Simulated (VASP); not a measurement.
# SnO (P4/nmm) in VASP: notebook, part 2 of 2

VASP 6.6.1. Earlier steps stand in the parts before.

### 3 Single point, PBEsol+D3(BJ)

INCAR reads:

```
PREC     = Accurate       # precision mode
ENCUT    = 520            # plane-wave cutoff, eV
EDIFF    = 1E-6           # SCF threshold, eV
ISMEAR   = 0              # smearing method
SIGMA    = 0.15           # smearing width, eV
LREAL    = False          # projectors in reciprocal space
LASPH    = True           # aspherical terms in the spheres
NELM     = 60             # most SCF steps
ALGO     = Normal         # electronic algorithm
ISIF     = 2              # what is computed and relaxed
LWAVE    = False          # write WAVECAR
LCHARG   = True           # write CHGCAR
GGA      = PS             # functional
IVDW     = 12             # dispersion correction
LELF     = True           # ELF
LVHAR    = True         
NBANDS   = 28             # bands
```

KPOINTS reads:

```
regular mesh
0
Gamma
  14 14 12
```

POSCAR reads:

```
SnO
1.0
    3.6831088220      0.0000000000      0.0000000000
    0.0000000000      3.6831088220      0.0000000000
    0.0000000000      0.0000000000      5.1532524170
Sn O
2 2
Direct
    0.0000000000      0.5000000000      0.2385000000
    0.5000000000      0.0000000000      0.7615000000
    0.0000000000      0.0000000000      0.0000000000
    0.5000000000      0.5000000000      0.0000000000
```

Potentials or basis: VASP PAW PBE potentials, release 64 (Sn_d, O).

Run with:

```bash
$ cat potpaw_PBE.64/Sn_d/POTCAR potpaw_PBE.64/O/POTCAR > POTCAR
$ mpirun -np 1 vasp_std > vasp.out
```

OUTCAR:

```text
PREC = Accurate
   ENCUT = 520
   EDIFF = 1E-6
   ISMEAR = 0
   LREAL = False
   LASPH = True
   NELM = 60
   ISIF = 2
   GGA = PS
   IVDW = 12
 IVDW          = 12

 ion  position               nearest neighbor table
   1  0.000  0.500  0.239-   3 2.21   4 2.21   3 2.21   4 2.21   2 3.58   2 3.58   2 3.58   2 3.58
                             2 3.75   2 3.75   2 3.75   2 3.75
   2  0.500  0.000  0.761-   3 2.21   4 2.21   4 2.21   3 2.21   1 3.58   1 3.58   1 3.58   1 3.58
                             1 3.75   1 3.75   1 3.75   1 3.75
   3  0.000  0.000  0.000-   1 2.21   2 2.21   1 2.21   2 2.21
[... 954 lines left out ...]
  --------------------------------------------------------------------------------------
  -------------------------------------------------------------------------------------
  Total       0.97955     0.97955    -2.70776     0.00000     0.00000     0.00000
  in kB      22.45052    22.45052   -62.05977     0.00000     0.00000     0.00000
  external pressure =       -5.72 kB  Pullay stress =        0.00 kB

 VOLUME and BASIS-vectors are now :
 -----------------------------------------------------------------------------
  energy-cutoff  :      520.00
  volume of cell :       69.91
      direct lattice vectors                 reciprocal lattice vectors
     3.683108822  0.000000000  0.000000000     0.271509762  0.000000000  0.000000000
     0.000000000  3.683108822  0.000000000     0.000000000  0.271509762  0.000000000
     0.000000000  0.000000000  5.153252417     0.000000000  0.000000000  0.194052206

 POSITION                                       TOTAL-FORCE (eV/Angst)
 -----------------------------------------------------------------------------------
      0.00000      1.84155      1.22905         0.000000      0.000000     -0.448353
      1.84155      0.00000      3.92420        -0.000000      0.000000      0.448353
      0.00000      0.00000      0.00000         0.000000      0.000000     -0.000000
      1.84155      1.84155      0.00000         0.000000     -0.000000     -0.000000
 -----------------------------------------------------------------------------------
    total drift:                                0.000000      0.000000      0.000000

  FREE ENERGIE OF THE ION-ELECTRON SYSTEM (eV)
  ---------------------------------------------------
  free  energy   TOTEN  =       -24.9576338853 eV

  energy  without entropy=      -24.9550400098  energy(sigma->0) =      -24.95633695
```

OSZICAR:

```text
N       E                     dE             d eps       ncg     rms          rms(c)
DAV:   1     0.418927903667E+03    0.41893E+03   -0.19883E+04 14624   0.218E+03
DAV:   2     0.370685144174E+02   -0.38186E+03   -0.36669E+03 14568   0.546E+02
DAV:   3    -0.244317225322E+02   -0.61500E+02   -0.60248E+02 16184   0.181E+02
DAV:   4    -0.274156280940E+02   -0.29839E+01   -0.29683E+01 16076   0.427E+01
DAV:   5    -0.274868056457E+02   -0.71178E-01   -0.71167E-01 15416   0.713E+00    0.110E+01
DAV:   6    -0.241406329739E+02    0.33462E+01   -0.14479E+01 22956   0.438E+01    0.476E+00
DAV:   7    -0.241326002484E+02    0.80327E-02   -0.18191E+00 16388   0.806E+00    0.245E+00
DAV:   8    -0.241037675260E+02    0.28833E-01   -0.27702E-01 17552   0.348E+00    0.755E-01
DAV:   9    -0.240930684182E+02    0.10699E-01   -0.42524E-02 22192   0.231E+00    0.204E-01
DAV:  10    -0.240941039532E+02   -0.10355E-02   -0.67122E-03 19064   0.794E-01    0.135E-01
DAV:  11    -0.240937386295E+02    0.36532E-03   -0.15885E-03 21464   0.394E-01    0.220E-02
DAV:  12    -0.240937712002E+02   -0.32571E-04   -0.28396E-04 14728   0.938E-02    0.304E-02
DAV:  13    -0.240937638259E+02    0.73742E-05   -0.18439E-05 17884   0.306E-02    0.103E-02
DAV:  14    -0.240937624802E+02    0.13457E-05   -0.44355E-06 15212   0.162E-02    0.142E-03
DAV:  15    -0.240937624758E+02    0.44120E-08   -0.48853E-07  7276   0.500E-03
   1 F= -.24957634E+02 E0= -.24956337E+02  d E =-.259388E-02
```

stdout:

```text
POSCAR found type information on POSCAR SnO
 POSCAR found :  2 types and       4 ions
 scaLAPACK will be used
 -----------------------------------------------------------------------------
|                                                                             |
|                                                                             |
|     You enforced a specific xc type in the INCAR file but a different       |
|     I HOPE YOU KNOW WHAT YOU ARE DOING!                                     |
|                                                                             |
 -----------------------------------------------------------------------------

 LDA part: xc-table for (Slater+PW92), standard interpolation
 POSCAR, INCAR and KPOINTS ok, starting setup
 FFT: planning ... GRIDC
 FFT: planning ... GRID_SOFT
 FFT: planning ... GRID
 WAVECAR not read
 entering main loop
```

It took 10 min on 1 thread of Intel Xeon 8259CL, shared host; peak memory 0.48 GiB.

Results:

| Quantity | Value |
| --- | --- |
| Free energy | -24.9576 eV |
| Pressure | -0.6 GPa |
| Largest force | 0.448 eV/Å |
| Band gap on the k mesh | zero (bands 20 and 21 overlap by 0.30 eV) |
| Dispersion energy per atom | -0.216 eV |

Forces on the atoms (eV/Å):
```
Sn   0.000  0.000 -0.448
Sn   0.000  0.000  0.448
O    0.000  0.000  0.000
O    0.000  0.000  0.000
```

Stress tensor (GPa, compression positive):
```
 2.25  0.00  0.00
 0.00  2.25  0.00
 0.00  0.00 -6.21
```

Caveat: the stress differs along the axes, from -6 to 2 GPa; semilocal functionals underestimate gaps, and a narrow one can read as zero; the PAW data sets were made with another functional, which shifts forces and pressure a little; spin-orbit coupling is left out, which moves the levels of the heavy elements.
